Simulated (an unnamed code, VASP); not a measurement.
## PtS2 in VASP and in the unnamed code

```
Pt S
1.0
     3.54320    0.00000    0.00000
    -1.77160    3.06850    0.00000
     0.00000    0.00000    5.03880
Pt S
1 2
Direct
  0.00000 0.00000 0.00000
  0.66667 0.33333 0.77300
  0.33333 0.66667 0.22700
```

Alike in both runs: task single point; functional r2SCAN-based global hybrid with a share of 0.1 of exact exchange; k mesh 5 × 5 × 3; occupations fermi-dirac, width 0.05 eV; no spin polarisation.

```csv
,VASP,unnamed code
version,VASP 6.6.1,unnamed code
potentials or method,"VASP PAW PBE potentials, release 64 (Pt, S)",unnamed-code PAW
plane-wave cutoff (eV),520,500
valence electrons in the cell,22,30
```

|  | VASP | unnamed code | unnamed code less VASP |
| --- | --- | --- | --- |
| gap on the k mesh at the Fermi level (eV) | 1.95 | 1.95 | +0.003 |
| least direct gap on the mesh (eV) | 2.14 | 2.13 | -0.004 |
| pressure (GPa) | 7.7 | 7.8 | +0.15 |
| traceless stress, the component that is largest in VASP (GPa) | 0.63 | 0.65 | +0.026 |
| rms of the force components (eV/Å) | 0.515 | 0.517 | +0.0019 |

VASP's potentials were made for PBE, not for r2SCAN-based global hybrid. Atom by atom the forces differ by 0.002 eV/Å (rms over components). With one functional, cell and mesh, what is left measures potentials, basis and numerics. VASP's potentials hold 22 valence electrons a cell and the unnamed code's 30, so a difference there can come from the potentials and not from the codes.

Neither program's run includes spin-orbit coupling. Noted on the unnamed code's run: odd divisions of the mesh miss points on the zone boundary, where band edges often lie, so the gap on the mesh can be too wide.

Cost of the runs:

|  | VASP | unnamed code |
| --- | --- | --- |
| wall time | not given | 20 s |
| run on | 1 core | 2 threads |
| processor | Intel Xeon 6975P-C (Granite Rapids) | Arm Neoverse V1 |
| launch command | `mpirun -np 1 vasp_std > vasp.out` | `dft run input.yaml --threads 2 --pin off --max-ram 5632MiB --backend cpu --events-out ev --progress --plain --runs-dir out` |

Each run was timed once on a shared host, so it is rough. A run may also have computed things that aren't shown. The unnamed code was a development build.
